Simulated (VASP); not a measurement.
# Be3CdO4 (I-42m) in VASP: single point with PBE

Aim: the single point of Be3CdO4 with PBE.

All numbers are computed with VASP 6.6.1; they aren't measurements. Logs are shortened: lines on timing, memory, paths and dates and some standing lists are left out, and cuts for length are marked.

### 1 The cell of the first run

The structure is tetragonal, space group I-42m (No. 121). The conventional cell has a = 4.244 Å, b = 4.244 Å, c = 7.970 Å, α = 90.00°, β = 90.00°, γ = 90.00°. Be (site symmetry -4) has 4 O at 1.74 Å within 2.3 Å. Within 2.2 Å of Be (site symmetry -42m) lie 4 O at 1.69 Å. Within 3.1 Å of Cd (site symmetry -42m) lie 8 O at 2.12 to 3.08 Å and 12 Be at 2.91 to 3.00 Å. Within 2.2 Å of O (site symmetry m) lie 3 Be at 1.69 to 1.74 Å and 1 Cd at 2.12 Å.

### 2 Single point, PBE

Input file INCAR:

```
ALGO = Normal ; EDIFF = 1E-6
ENCUT = 600 ; GGA = PE
GGA_COMPAT = False ; ISIF = 2
ISMEAR = 0 ; LASPH = True
LCHARG = False ; LREAL = False
LWAVE = False ; NBANDS = 31
NELM = 120 ; PREC = Accurate
SIGMA = 0.15
```

Input file KPOINTS:

```
k-points
0
Gamma
  4 4 4
```

Input file POSCAR:

```
Be3CdO4
1.0
   -2.1218063191      2.1218063191      3.9848713541
    2.1218063191     -2.1218063191      3.9848713541
    2.1218063191      2.1218063191     -3.9848713541
Be Cd O
3 1 4
Direct
    0.2500000000      0.7500000000      0.5000000000
    0.7500000000      0.2500000000      0.5000000000
    0.5000000000      0.5000000000      0.0000000000
    0.0000000000      0.0000000000      0.0000000000
    0.4405687737      0.8494658917      0.0000000000
    0.8494658917      0.4405687737      0.0000000000
    0.1505341083      0.1505341083      0.5911028820
    0.5594312263      0.5594312263      0.4088971180
```

Potentials or basis: VASP PAW PBE potentials, release 64 (Be, Cd, O).

Started as:

```bash
$ cat potpaw_PBE.64/Be/POTCAR potpaw_PBE.64/Cd/POTCAR potpaw_PBE.64/O/POTCAR > POTCAR
$ mpirun -np 1 vasp_std > vasp.out
```

OUTCAR:

```text
EDIFF = 1E-6
   ENCUT = 600
   GGA = PE
   ISIF = 2
   ISMEAR = 0
   LASPH = True
   LREAL = False
   NELM = 120
   PREC = Accurate

 ion  position               nearest neighbor table
   1  0.250  0.750  0.500-   5 1.74   7 1.74   8 1.74   6 1.74   4 2.91   4 2.91   4 2.91   4 2.91

   2  0.750  0.250  0.500-   6 1.74   7 1.74   8 1.74   5 1.74   4 2.91   4 2.91   4 2.91   4 2.91

   3  0.500  0.500  0.000-   8 1.69   6 1.69   7 1.69   5 1.69   4 3.00   4 3.00   4 3.00   4 3.00

   4  0.000  0.000  0.000-   7 2.12   5 2.12   6 2.12   8 2.12   2 2.91   1 2.91   2 2.91   1 2.91
                             2 2.91   1 2.91   2 2.91   1 2.91   3 3.00   3 3.00   3 3.00   3 3.00
   5  0.441  0.849  0.000-   3 1.69   2 1.74   1 1.74   4 2.12
   6  0.849  0.441  0.000-   3 1.69   1 1.74   2 1.74   4 2.12
   7  0.151  0.151  0.591-   3 1.69   2 1.74   1 1.74   4 2.12
   8  0.559  0.559  0.409-   3 1.69   2 1.74   1 1.74   4 2.12

  LATTYP: Found a body centered tetragonal cell.
 ALAT       =     4.2436126382
 C/A-ratio  =     1.8780561252

  Lattice vectors:

 A1 = (  -2.1218063191,   2.1218063191,   3.9848713541)
 A2 = (   2.1218063191,  -2.1218063191,   3.9848713541)
 A3 = (   2.1218063191,   2.1218063191,  -3.9848713541)

Analysis of symmetry for initial positions (statically):
=====================================================================
 Subroutine PRICEL returns:
 Original cell was already a primitive cell.

 Routine SETGRP: Setting up the symmetry group for a
 body centered tetragonal supercell.

 Subroutine GETGRP returns: Found  8 space group operations
 (whereof  8 operations were pure point group operations)
 out of a pool of 16 trial point group operations.

The static configuration has the point symmetry D_2d.

Analysis of symmetry for dynamics (positions and initial velocities):
=====================================================================
 Subroutine PRICEL returns:
 Original cell was already a primitive cell.

 Routine SETGRP: Setting up the symmetry group for a
 body centered tetragonal supercell.

 Subroutine GETGRP returns: Found  8 space group operations
 (whereof  8 operations were pure point group operations)
 out of a pool of 16 trial point group operations.

The dynamic configuration has the point symmetry D_2d.

 Subroutine INISYM returns: Found  8 space group operations
 (whereof  8 operations are pure point group operations),
 and found     1 'primitive' translations

----------------------------------------------------------------------------------------

                                     Primitive cell

  volume of cell :      71.7606

  direct lattice vectors                    reciprocal lattice vectors
    -2.121806319  2.121806319  3.984871354     0.000000000  0.235648275  0.125474565
     2.121806319 -2.121806319  3.984871354     0.235648275  0.000000000  0.125474565
     2.121806319  2.121806319 -3.984871354     0.235648275  0.235648275  0.000000000

  length of vectors
     4.988318737  4.988318737  4.988318737     0.266971864  0.266971864  0.333256987

  position of ions in fractional coordinates (direct lattice)
     0.250000000  0.750000000  0.500000000
     0.750000000  0.250000000  0.500000000
     0.500000000  0.500000000  0.000000000
     0.000000000  0.000000000  0.000000000
     0.440568774  0.849465892  0.000000000
     0.849465892  0.440568774  0.000000000
     0.150534108  0.150534108  0.591102882
     0.559431226  0.559431226  0.408897118

  ion indices of the primitive-cell ions
   primitive index   ion index
                 1           1
                 2           2
                 3           3
                 4           4
                 5           5
                 6           6
                 7           7
                 8           8

----------------------------------------------------------------------------------------

 KPOINTS: k-points

Automatic generation of k-mesh.
 Grid dimensions read from file:
 generate k-points for:    4    4    4

 Generating k-lattice:

  Cartesian coordinates                     Fractional coordinates (reciprocal lattice)
     0.000000000  0.058912069  0.031368641     0.250000000 -0.000000000  0.000000000
     0.058912069  0.000000000  0.031368641    -0.000000000  0.250000000  0.000000000
     0.058912069  0.058912069  0.000000000     0.000000000  0.000000000  0.250000000

  Length of vectors
     0.066742966  0.066742966  0.083314247

  Shift w.r.t. Gamma in fractional coordinates (k-lattice)
     0.000000000  0.000000000  0.000000000

 Subroutine IBZKPT returns following result:
 ===========================================

 Found     13 irreducible k-points:

 Following reciprocal coordinates:
            Coordinates               Weight
  0.000000  0.000000  0.000000      1.000000
  0.250000  0.000000 -0.000000      8.000000
  0.500000  0.000000 -0.000000      4.000000
  0.250000  0.250000 -0.000000      8.000000
  0.500000  0.250000  0.000000     16.000000
 -0.250000  0.250000  0.000000      4.000000
  0.500000  0.500000 -0.000000      2.000000
  0.250000  0.250000  0.250000      2.000000
 -0.250000  0.250000  0.250000      4.000000
  0.500000  0.500000  0.250000      4.000000
 -0.250000  0.500000  0.250000      8.000000
 -0.250000 -0.250000  0.250000      2.000000
  0.500000  0.500000  0.500000      1.000000
   k-points           NKPTS =     13   k-points in BZ     NKDIM =     13   number of bands    NBANDS=     31
   number of dos      NEDOS =    301   number of ions     NIONS =      8
   total plane-waves  NPLWV =  64000
   dimension x,y,z NGX =    40 NGY =   40 NGZ =   40
   dimension x,y,z NGXF=    80 NGYF=   80 NGZF=   80
   ions per type =               3   1   4
   NGX,Y,Z   is equivalent  to a cutoff of  13.33, 13.33, 13.33 a.u.
   NGXF,Y,Z  is equivalent  to a cutoff of  26.66, 26.66, 26.66 a.u.
 SYSTEM =  unknown system
   PREC   = accura    normal or accurate (medium, high low for compatibility)
   ISTART =      0    job   : 0-new  1-cont  2-samecut
   ICHARG =      2    charge: 1-file 2-atom 10-const
   ISPIN  =      1    spin polarized calculation?
   LNONCOLLINEAR =      F non collinear calculations
   LSORBIT =      F    spin-orbit coupling
   LASPH  =      T    aspherical Exc in radial PAW
   ENCUT  =  600.0 eV  44.10 Ry    6.64 a.u.   9.96  9.96  9.96*2*pi/ulx,y,z
   NELM   =    120;   NELMIN=  2; NELMDL= -5     # of ELM steps
   EDIFF  = 0.1E-05   stopping-criterion for ELM
   LREAL  =      F    real-space projection
   EDIFFG = 0.1E-04   stopping-criterion for IOM
   NSW    =      0    number of steps for IOM
   IBRION =     -1    ionic relax: 0-MD 1-quasi-New 2-CG
   NFREE  =      0    steps in history (QN), initial steepest desc. (CG)
   ISIF   =      2    stress and relaxation
   ISYM   =      2    0-nonsym 1-usesym 2-fastsym
   POTIM  = 0.5000    time-step for ionic-motion
   TEBEG  =    0.0;   TEEND  =   0.0 temperature during run
   PSTRESS=    0.0 pullay stress
   NELECT =      42.0000    total number of electrons
   NUPDOWN=      -1.0000    fix difference up-down
   EMIN   =  10.00;   EMAX   =-10.00  energy-range for DOS
   EFERMI =   0.00;   METHOD = LEGACY
   ISMEAR =     0;   SIGMA  =   0.15  broadening in eV -4-tet -1-fermi 0-gaus
   EFERMI_NEDOS =   21; number of points for ismear=-14 and -15
   IALGO  =     38    algorithm
   IMIX   =      4    mixing-type and parameters
     AMIX     =   0.40;   BMIX     =  1.00
     AMIX_MAG =   1.60;   BMIX_MAG =  1.00
  volume/ion in A,a.u.               =       8.97        60.53
  Fermi-wavevector in a.u.,A,eV,Ry     =   1.369397  2.587785 25.514296  1.875248
  Thomas-Fermi vector in A             =   2.495276
   LORBIT       =      0    0 simple, 1 ext, 2 COOP (PROOUT), +10 PAW based schemes
   GGA     = PE    functional components
   LHFCALC =     F    Hartree Fock is set to
   AEXX    =    0.0000 exact exchange contribution
   IVDW    =     0    specifies the selected vdW correction
   LEPSILON=     F    determine dielectric tensor
   LRPA    =     F    only Hartree local field effects (RPA)
 non-spin polarized calculation
 Gauss-broadening in eV      SIGMA  =   0.15
  energy-cutoff  :      600.00
  volume of cell :       71.76
 maximum number of plane-waves:      2412
   NGX = 19   NGY = 19   NGZ = 19

 number of electron      42.0000001 magnetization

 Free energy of the ion-electron system (eV)
  ---------------------------------------------------
  ext. energy  EPLUGINS =         0.00000000
  ---------------------------------------------------
  free energy    TOTEN  =       -48.64930758 eV

  energy without entropy =      -48.64930758  energy(sigma->0) =      -48.64930758

 E-fermi :   3.4014     XC(G=0): -11.0961

 val. band max:        2.7238732433   @ k =   0.0000   0.0000   0.0000
 cond. band min:       5.7625897230   @ k =   0.0000   0.0000   0.0000
 fundamental gap:      3.0387164797
 Fermi energy:         3.4014498960

 k-point     1 :       0.0000    0.0000    0.0000
  band No.  band energies     occupation
      1     -15.5255      2.00000
      2     -13.8857      2.00000
      3     -13.8638      2.00000
      4     -13.8638      2.00000
      5      -3.9088      2.00000
      6      -3.8788      2.00000
[... 23 lines left out ...]
     30      15.6014      0.00000
     31      17.0665      0.00000

 k-point     2 :       0.2500    0.0000   -0.0000
  band No.  band energies     occupation
      1     -15.2932      2.00000
      2     -14.1654      2.00000
      3     -13.8885      2.00000
      4     -13.8278      2.00000
      5      -3.9822      2.00000
      6      -3.8464      2.00000
[... 23 lines left out ...]
     30      15.8523      0.00000
     31      16.6951      0.00000

 k-point     3 :       0.5000    0.0000   -0.0000
  band No.  band energies     occupation
      1     -14.8316      2.00000
      2     -14.6080      2.00000
      3     -13.8972      2.00000
      4     -13.8760      2.00000
      5      -4.0278      2.00000
      6      -3.9062      2.00000
[... 329 lines left out ...]
     30      16.1150      0.00000
     31      17.0245      0.00000

 k-point    13 :       0.5000    0.5000    0.5000
  band No.  band energies     occupation
      1     -15.0360      2.00000
      2     -14.4354      2.00000
      3     -13.8786      2.00000
      4     -13.8786      2.00000
      5      -4.1159      2.00000
      6      -3.9540      2.00000
[... 23 lines left out ...]
     30      16.2302      0.00000
     31      16.3515      0.00000

------------------------ aborting loop because EDIFF is reached ----------------------------------------

  FORCE on cell =-STRESS in cart. coord.  units (eV):
  Direction    XX          YY          ZZ          XY          YZ          ZX
  --------------------------------------------------------------------------------------
  -------------------------------------------------------------------------------------
  Total        0.3729986      0.3729986      0.0493812      0.0000000     -0.0000000      0.0000000
  in kB        8.3278329      8.3278329      1.1025209      0.0000000     -0.0000000      0.0000000
  external PRESSURE =       5.9193955 kB  Pullay stress =       0.0000000 kB

 VOLUME and BASIS-vectors are now :
 -----------------------------------------------------------------------------
  energy-cutoff  :      600.00
  volume of cell :       71.76
      direct lattice vectors                 reciprocal lattice vectors
    -2.121806319  2.121806319  3.984871354     0.000000000  0.235648275  0.125474565
     2.121806319 -2.121806319  3.984871354     0.235648275  0.000000000  0.125474565
     2.121806319  2.121806319 -3.984871354     0.235648275  0.235648275  0.000000000

 POSITION                                       TOTAL-FORCE (eV/Angst)
 -----------------------------------------------------------------------------------
      2.12181      0.00000      1.99244         0.000000     -0.000000     -0.000000
      0.00000      2.12181      1.99244         0.000000     -0.000000     -0.000000
      0.00000      0.00000      3.98487         0.000000      0.000000     -0.000000
      0.00000      0.00000      0.00000         0.000000     -0.000000     -0.000000
      0.86760     -0.86760      5.14062        -0.065701      0.065701      0.043288
     -0.86760      0.86760      5.14062         0.065701     -0.065701      0.043288
      1.25421      1.25421     -1.15575         0.065701      0.065701     -0.043288
      0.86760      0.86760      2.82912        -0.065701     -0.065701     -0.043288
 -----------------------------------------------------------------------------------
    total drift:                                0.000000      0.000000      0.000001

  FREE ENERGIE OF THE ION-ELECTRON SYSTEM (eV)
  ---------------------------------------------------
  free  energy   TOTEN  =       -48.6493075820 eV

  energy  without entropy=      -48.6493075820  energy(sigma->0) =      -48.64930758
```

Run time: 31 s. Hardware: 1 thread of Intel Xeon 8481C, shared host; peak memory 0.25 GiB.

What came out:

```yaml
Free_energy: -48.6493 eV
Pressure: 0.6 GPa
Largest_force: 0.103 eV/Å
Band_gap_on_the_k_mesh: 3.04 eV
```

Forces on the atoms (eV/Å):
```
Be   0.000  0.000  0.000
Be   0.000  0.000  0.000
Be   0.000  0.000  0.000
Cd   0.000  0.000  0.000
O   -0.066  0.066  0.043
O    0.066 -0.066  0.043
O    0.066  0.066 -0.043
O   -0.066 -0.066 -0.043
```

Levels at points of the mesh, in eV from the valence-band top:
```
           k point  band 18  band 19  band 20  band 21  band 22  band 23  band 24  band 25
(0.00, 0.00, 0.00)    -2.35    -0.82     0.00     0.00     3.04     6.16     9.11     9.11
(0.50, 0.00, 0.00)    -1.61    -1.11    -0.78    -0.20     5.78     6.73     8.56     8.81
(0.50, 0.50, 0.00)    -1.22    -0.82    -0.29    -0.02     5.97     7.43     8.03     9.62
(0.50, 0.50, 0.50)    -2.52    -0.94    -0.19    -0.19     5.13     6.56     6.56     7.16
```
